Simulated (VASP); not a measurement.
HfBe2Si2:

```xyz
5
Lattice="3.9910 0.0000 0.0000 -1.9955 3.4563 0.0000 0.0000 0.0000 5.6080" Properties=species:S:1:pos:R:3 pbc="T T T"
Hf    0.0000    0.0000    2.8040
Be    0.0000    2.3042    2.8040
Be    1.9955    1.1521    2.8040
Si    0.0000    2.3042    0.0000
Si    1.9955    1.1521    0.0000
```

The cell was generated, and may not be a known phase.

| Property | Result |
| --- | --- |
| Program | VASP 6.6.1 |
| Task | relaxation of cell and atoms |
| Functional | PBE |
| Potentials or basis | VASP PAW PBE potentials, release 64 (Hf_pv, Be, Si) |
| Cutoff | 600 eV |
| k mesh | 6 × 6 × 4 |
| Occupations | gaussian, width 0.1 eV |
| Spin | no spin polarisation |

At the start: pressure 9.5 GPa; volume 15.47 Å³/atom.

**Question.** How do energy, volume and symmetry change on relaxing?

**Answer.** Over 12 steps the energy falls by 294.0 meV/atom and the volume is 14.96 Å³/atom (-3.3 %); space group P6/mmm (No. 191, to 0.1 Å) before and after.

Step by step:
```tsv
step	energy change (eV)	largest force (eV/Å)	pressure (GPa)	volume (Å³)
1	0.0000	0.0000	9.52	77.36
2	-0.5245	0.0000	-5.02	87.82
3	-0.5331	0.0000	-3.68	86.45
4	-0.7380	0.0000	-2.95	83.37
5	-1.0655	0.0000	-0.75	78.12
6	-1.1504	0.0000	12.39	66.97
7	-1.2690	0.0000	1.42	74.35
8	-1.3846	0.0000	5.56	70.71
9	-1.3962	0.0000	4.43	71.45
10	-1.4161	0.0000	4.94	71.13
11	-1.4659	0.0000	1.30	73.71
12	-1.4700	0.0000	-0.04	74.81
```

Final structure:
```
Hf Be Si
1.0
     4.49184    0.00000    0.00000
    -2.24592    3.89004    0.00000
     0.00000    0.00000    4.28157
Hf Be Si
1 2 2
Direct
  0.00000 0.00000 0.50000
  0.33333 0.66667 0.50000
  0.66667 0.33333 0.50000
  0.33333 0.66667 0.00000
  0.66667 0.33333 0.00000
```

Caveat: a cell axis changed by over 15 % at a fixed basis, so the end point is rough.

Run time: the PBE cell relaxation behind this (5 atoms in its input) took 6 min of wall time on one MPI rank of Intel Xeon 8259CL. Command: `mpirun -np 1 vasp_std > vasp.out`. The host was shared with other jobs, which can slow a run.
